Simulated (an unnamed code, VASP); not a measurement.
Two plane-wave programs on BN

```
B N
1.0
     0.02864    1.79169    1.79169
     1.79169    0.02864    1.79169
     1.79169    1.79169    0.02864
B N
1 1
Direct
  0.00000 0.00000 0.00000
  0.25000 0.25000 0.25000
```

Change from the starting cell: strained cell.

Alike in both runs: task relaxation of the atoms; functional LDA; k mesh 9 × 9 × 9; occupations gaussian, width 0.02 eV; no spin polarisation.

```csv
,VASP,unnamed code
version,VASP 6.6.1,unnamed code
potentials or method,"VASP PAW LDA potentials, release 64 (B, N), cutoff 520 eV","scalar-relativistic, plane waves, PAW"
valence electrons in the cell,8,8
```

The unnamed code gave:

```
gap on the k mesh at the Fermi level, each at its own relaxed structure (eV) : 4.50
```

**Question.** What did VASP give for the same quantities?

**Answer.** gap on the k mesh at the Fermi level, each at its own relaxed structure (eV): 4.49.

LDA's correlation is that of Perdew and Zunger in VASP and of Perdew and Wang (1992) in the unnamed code. The unnamed code's warnings: stress scf threshold loose.

Cost of the runs:

- unnamed code: 1.1 s of wall time on 4 threads of an Intel Xeon 6975P-C (Granite Rapids), started by `dft run input.yaml --threads 4 --pin off --max-ram 10240MiB --backend cpu --events-out ev --progress --plain --runs-dir out`.

Each run was timed once on a host shared with other jobs, which can slow it. The unnamed code's time covers its whole relaxation, of 4 steps. The unnamed code was a development build.
